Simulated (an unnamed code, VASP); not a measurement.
# One calculation of NiN2, two programs

Contents of INCAR:

```
SYSTEM = NiN2
PREC     = Accurate       ! precision mode
ENCUT    = 600            ! plane-wave cutoff, eV
EDIFF    = 1E-6           ! SCF threshold, eV
ISMEAR   = 0              ! smearing method
SIGMA    = 0.1            ! smearing width, eV
LREAL    = .False.        ! projectors in reciprocal space
LASPH    = .True.         ! aspherical terms in the spheres
NELM     = 120            ! most SCF steps
ALGO     = Normal         ! electronic algorithm
ISIF     = 2              ! what is computed and relaxed
LWAVE    = .False.        ! write WAVECAR
LCHARG   = .False.        ! write CHGCAR
GGA      = PE             ! functional
NBANDS   = 29             ! bands
GGA_COMPAT= .False.
```

KPOINTS

```
regular mesh
0
Gamma
  12 12 12
  0 0 0
```

The input POSCAR:

```
NiN2
1.0
    0.0000000000     -2.3299953372     -2.3299953372
   -2.3299953372      0.0000000000     -2.3299953372
    2.3299953372      2.3299953372     -4.6599906744
Ni N
2 4
Direct
    1.0000000000      1.0000000000      0.0000000000
    0.5000000000      0.5000000000      0.5000000000
    0.6250000000      0.6250000000      0.1250000000
    0.1250000000      0.1250000000      0.6250000000
    0.8750000000      0.8750000000      0.3750000000
    0.3750000000      0.3750000000      0.8750000000
```

Input for the unnamed code:

```yaml
crystal:
  lattice:
    - [0.0, -2.3299953372, -2.3299953372]
    - [-2.3299953372, 0.0, -2.3299953372]
    - [2.3299953372, 2.3299953372, -4.6599906744]
  atoms:
    - { symbol: Ni, position: [1.0, 1.0, 0.0] }
    - { symbol: Ni, position: [0.5, 0.5, 0.5] }
    - { symbol: "N", position: [0.625, 0.625, 0.125] }
    - { symbol: "N", position: [0.125, 0.125, 0.625] }
    - { symbol: "N", position: [0.875, 0.875, 0.375] }
    - { symbol: "N", position: [0.375, 0.375, 0.875] }
basis:
  ecutwfc: 420
kpoints:
  mp_grid: { grid: [12, 12, 12] }
hamiltonian:
  xc: pbe
scf:
  occupations: { method: gaussian, width: 0.1 }
output:
  forces: true
  stress: true
  eigenvalues: true
```

Alike in both runs: task single point; functional PBE; k mesh 12 × 12 × 12; occupations gaussian, width 0.1 eV; no spin polarisation.

|  | VASP | unnamed code |
| --- | --- | --- |
| version | VASP 6.6.1 | unnamed code |
| potentials or method | VASP PAW PBE potentials, release 64 (Ni, N) | scalar-relativistic, plane waves, PAW |
| plane-wave cutoff (eV) | 600 | 420 |
| valence electrons in the cell | 40 | 56 |

VASP gave:

* gap on the k mesh at the Fermi level (eV): none
* pressure (GPa): -0.1

Task: Estimate the unnamed code's values.

Result: gap on the k mesh at the Fermi level (eV): none; pressure (GPa): 0.0.

A gap of «none» marks a metal or a gap that the smearing closes. With one functional, cell and mesh, what is left measures potentials, basis and numerics. VASP's potentials hold 40 valence electrons a cell and the unnamed code's 56, so a difference there can come from the potentials and not from the codes.

Time and hardware:

- unnamed code: 17 s of wall time on 1 thread of an Arm Neoverse V1, started by `dft run input.yaml --threads 1 --pin off --max-ram 2560MiB --backend cpu --events-out ev --progress --plain --runs-dir out`.

Each time is that of a single run on a shared host, so it is rough. A run may also have computed things that aren't shown. The unnamed code was a development build.
